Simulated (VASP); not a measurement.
Input of a VASP 6.6.1 run:

Contents of INCAR:

```
SYSTEM = BeTe
PREC = Accurate
ENCUT = 520
EDIFF = 1E-6
ISMEAR = 0
SIGMA = 0.1
LREAL = .False.
LASPH = .True.
NELM = 120
ALGO = Normal
ISIF = 2
LWAVE = .False.
LCHARG = .False.
LDIPOL = .True.
IDIPOL = 3
DIPOL = 0.5 0.5 0.500
GGA = PE
NBANDS = 11
GGA_COMPAT = .False.
NELMDL = -8
```

Contents of KPOINTS:

```
Automatic mesh
0
Gamma
  4 4 1
  0 0 0
```

POSCAR

```
BeTe
1.0
    3.9173720000      0.0000000000      0.0000000000
    0.0000000000      5.5400000000      0.0000000000
    0.0000000000      0.0000000000     14.0000000000
Be Te
1 1
Direct
    0.5000000000      0.5001000000      0.5000000000
    0.0000000000      0.2501000000      0.5000000000
```

Potentials or basis: VASP PAW PBE potentials, release 64 (Be, Te).

Command:

```bash
$ cat potpaw_PBE.64/Be/POTCAR potpaw_PBE.64/Te/POTCAR > POTCAR
$ mpirun -np 1 vasp_std > vasp.out
```

Task: What does it give for the band gap on the k mesh?

Result: 0.86 eV.

Task: What does it give for the largest force?

Result: 1.987 eV/Å.

Forces in eV/Å, atoms in the order of the input:
```
Be   0.000 -1.987  0.000
Te   0.000  1.987  0.000
```

Caveat: spin-orbit coupling is left out, which moves the levels of the heavy elements.

The PBE single point behind this (2 atoms in its input) took 42 s of wall time on one MPI rank of Intel Xeon Platinum 8375C (Ice Lake). The host was shared, so the time is rough.
